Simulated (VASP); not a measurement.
# Au2S3: single point with PBE

Crystal: Au2S3.

```xyz
5
Lattice="1.8710 1.0802 7.5583 -1.8710 1.0802 7.5583 0.0000 -2.1605 7.5583" Properties=species:S:1:pos:R:3 pbc="T T T"
S     0.0000    0.0000    0.0000
S     0.0000    0.0000    4.7469
S     0.0000    0.0000   17.9280
Au    0.0000    0.0000    9.1180
Au    0.0000    0.0000   13.5568
```

| Property | Result |
| --- | --- |
| Program | VASP 6.6.1 |
| Task | single point |
| Functional | PBE |
| Potentials or basis | VASP PAW PBE potentials, release 64 (S, Au) |
| Cutoff | 520 eV |
| k mesh | 12 × 12 × 12 |
| Occupations | gaussian, width 0.1 eV |
| Spin | no spin polarisation |

```
Pressure               : -0.3 GPa
Largest force          : 0.013 eV/Å
Band gap on the k mesh : zero (bands 20 and 21 overlap by 0.97 eV)
```

Forces on the atoms (eV/Å):
```
S    0.000  0.000  0.000
S    0.000  0.000  0.013
S    0.000  0.000 -0.013
Au   0.000  0.000  0.004
Au   0.000  0.000 -0.004
```

Levels at points of the mesh, in eV from the Fermi level:
```tsv
k point	band 16	band 17	band 18	band 19	band 20	band 21	band 22	band 23	band 24	band 25
(0.00, 0.00, 0.00)	-1.53	-1.53	-0.71	-0.71	-0.20	1.41	1.41	2.48	4.35	5.20
(0.50, 0.00, 0.00)	-3.48	-2.67	-1.68	-1.64	-1.15	0.54	1.49	1.81	5.24	5.43
(0.50, 0.50, 0.00)	-3.32	-3.23	-2.85	-1.80	-0.28	0.38	1.05	2.25	5.15	5.15
(0.50, 0.50, 0.50)	-1.92	-1.92	-1.62	0.38	0.38	0.52	0.52	3.33	4.44	4.49
```

Wall time 20 min on 1 thread of Intel(R) Xeon(R) Platinum 8488C (Sapphire Rapids) (shared host), peak memory 0.74 GiB.

Caveat: spin-orbit coupling is left out, which moves the levels of the heavy elements.
